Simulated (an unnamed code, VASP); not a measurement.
# Two plane-wave programs on Y2Si3O

The input INCAR:

```
PREC = Accurate
ENCUT = 600
EDIFF = 1E-6
ISMEAR = 0
SIGMA = 0.1
LREAL = F
LASPH = T
NELM = 100
ALGO = Normal
ISIF = 3
LWAVE = F
LCHARG = F
GGA = PE
IBRION = 2
NSW = 100
EDIFFG = -0.01
```

Contents of KPOINTS:

```
regular mesh
0
Gamma
  12 12 6
```

Contents of POSCAR:

```
Y2Si3O
1.0
    4.6997428855      0.0000000000      0.0000000000
   -2.3498714428      4.0700967301      0.0000000000
    0.0000000000      0.0000000000      7.8194989113
Y Si O
2 3 1
Direct
    0.0000000000      0.0000000000      0.0000000000
    0.6666666667      0.3333333333      0.5000000000
    0.3333333333      0.6666666667      0.5000000000
    0.6666666667      0.3333333333      0.8583395020
    0.6666666667      0.3333333333      0.1416604980
    0.0000000000      0.0000000000      0.5000000000
```

Input for the unnamed code:

```yaml
crystal:
  lattice:
    - [4.6997428855, 0.0, 0.0]
    - [-2.3498714428, 4.0700967301, 0.0]
    - [0.0, 0.0, 7.8194989113]
  atoms:
    - { symbol: "Y", position: [0.0, 0.0, 0.0] }
    - { symbol: "Y", position: [0.6666666667, 0.3333333333, 0.5] }
    - { symbol: Si, position: [0.3333333333, 0.6666666667, 0.5] }
    - { symbol: Si, position: [0.6666666667, 0.3333333333, 0.858339502] }
    - { symbol: Si, position: [0.6666666667, 0.3333333333, 0.141660498] }
    - { symbol: O, position: [0.0, 0.0, 0.5] }
basis:
  ecutwfc: 420
kpoints:
  mp_grid: { grid: [12, 12, 6] }
hamiltonian:
  xc: pbe
scf:
  occupations: { method: gaussian, width: 0.1 }
output:
  forces: true
  stress: true
  eigenvalues: true
  write_density: true
  write_potential: true
  elf: true
  volumetric_format: npy
relax:
  adjacent_minimum: "off"
  f_tol: 0.01
  max_steps: 80
  cell: { stress_tol: 0.05 }
```

Alike in both runs: task relaxation of cell and atoms; functional PBE; k mesh 12 × 12 × 6; occupations gaussian, width 0.1 eV; no spin polarisation.

```csv
,VASP,unnamed code
version,VASP 6.6.1,unnamed code
potentials or method,"VASP PAW PBE potentials, release 64 (Y_sv, Si, O)","scalar-relativistic, plane waves, PAW"
plane-wave cutoff (eV),600,420
valence electrons in the cell,40,40
```

The unnamed code gave:

* gap on the k mesh at the Fermi level, each at its own relaxed structure (eV): none
* relaxed volume (Å³/atom): 24.83
* relaxed length of the cell vector where the two differ most in proportion (Å): 7.757

Q: Which values does VASP return?

A: gap on the k mesh at the Fermi level, each at its own relaxed structure (eV): none; relaxed volume (Å³/atom): 24.79; relaxed length of the cell vector where the two differ most in proportion (Å): 7.750.

A gap of «none» marks a metal or a gap that the smearing closes.

Run times:

|  | unnamed code | VASP |
| --- | --- | --- |
| wall time | 77 s | not given |
| run on | 1 thread | 1 core |
| processor | Intel Xeon Platinum 8488C (Sapphire Rapids) | Intel Xeon Platinum 8259CL (Skylake/Cascade Lake) |
| launch command | `dft run input.yaml --threads 1 --pin off --max-ram 2560MiB --backend cpu --events-out ev --progress --plain --runs-dir out` | `mpirun -np 1 vasp_std > vasp.out` |

Each run was timed once on a shared host, so it is rough. The unnamed code's time covers its whole relaxation, of 4 steps. The unnamed code was a development build.
